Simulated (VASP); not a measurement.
CdF2, 3 atoms in the cell. The cell holds a slab with vacuum, 3 atoms: a = 3.504 Å, b = 3.504 Å, c = 28.255 Å, α = 90.00°, β = 90.00°, γ = 120.00°. 

| Item | Value |
| --- | --- |
| Program | VASP 6.6.1 |
| Task | single point |
| Functional | PBE0 |
| Potentials or basis | VASP PAW PBE potentials, release 64 (Cd, F) |
| Cutoff | 520 eV |
| k mesh | 6 × 6 × 1 |
| Occupations | gaussian, width 0.01 eV |
| Spin | no spin polarisation |
| Dipole correction | yes |
| Grid for exact exchange (PRECFOCK) | Normal |
| Further INCAR settings | ALGO = Normal; EDIFF = 1e-06; NBANDS = 20 |
| Share of exact exchange | 0.25 |

Potentials or basis: VASP PAW PBE potentials, release 64 (Cd, F).

Command:

```sh
$ cat potpaw_PBE.64/Cd/POTCAR potpaw_PBE.64/F/POTCAR > POTCAR
$ cp INCAR.step1 INCAR
$ mpirun -np 1 vasp_std > vasp.out
$ cp INCAR.step2 INCAR
$ mpirun -np 1 vasp_std > vasp.out
```

Hardware: 1 thread of Intel Xeon 8259CL, on a shared host.

Problem. How long does it take, and how much memory?

Solution. Run time: 40 min on 1 thread of Intel Xeon 8259CL, on a shared host, peak memory 0.49 GiB. Counts: k points 7.
